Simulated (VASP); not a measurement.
Here is a VASP 6.6.1 calculation.

Contents of INCAR:

```
ALGO     = Normal         # electronic algorithm
EDIFF    = 1E-6           # SCF threshold, eV
ENCUT    = 500            # plane-wave cutoff, eV
GGA      = PS             # functional
GGA_COMPAT= False        
ISIF     = 2              # what is computed and relaxed
ISMEAR   = -1             # smearing method
LASPH    = True           # aspherical terms in the spheres
LCHARG   = True           # write CHGCAR
LELF     = True           # ELF
LREAL    = False          # projectors in reciprocal space
LVHAR    = True         
LWAVE    = False          # write WAVECAR
NBANDS   = 21             # bands
NELM     = 120            # most SCF steps
PREC     = Accurate       # precision mode
SIGMA    = 0.0816         # smearing width, eV
```

The input KPOINTS:

```
k-points
0
Gamma
  8 8 8
```

POSCAR

```
W
1.0
    3.1843638255      0.0000000000      0.0000000000
    0.0000000000      3.1843638255      0.0000000000
    0.0000000000      0.0000000000      3.1843638255
W
2
Direct
    0.0000000000      0.0000000000      0.0000000000
    0.5000000000      0.5000000000      0.5000000000
```

Potentials or basis: VASP PAW PBE potentials, release 64 (W_sv).

Command:

```sh
$ cat potpaw_PBE.64/W_sv/POTCAR > POTCAR
$ mpirun -np 1 vasp_std > vasp.out
```

Task: Estimate the band gap on the k mesh.

Result: Zero (bands 14 and 15 overlap by 1.16 eV).

Task: Estimate the pressure.

Result: -8.1 GPa.

Caveat: the cell stands under tension; the PAW data sets were made with another functional, which shifts forces and pressure a little; spin-orbit coupling is left out, which moves the levels of the heavy elements.

Timing: the PBEsol single point behind this (2 atoms in its input) took 17 s of wall time on one MPI rank of Intel Xeon 8259CL. The host was shared, so the time is rough.
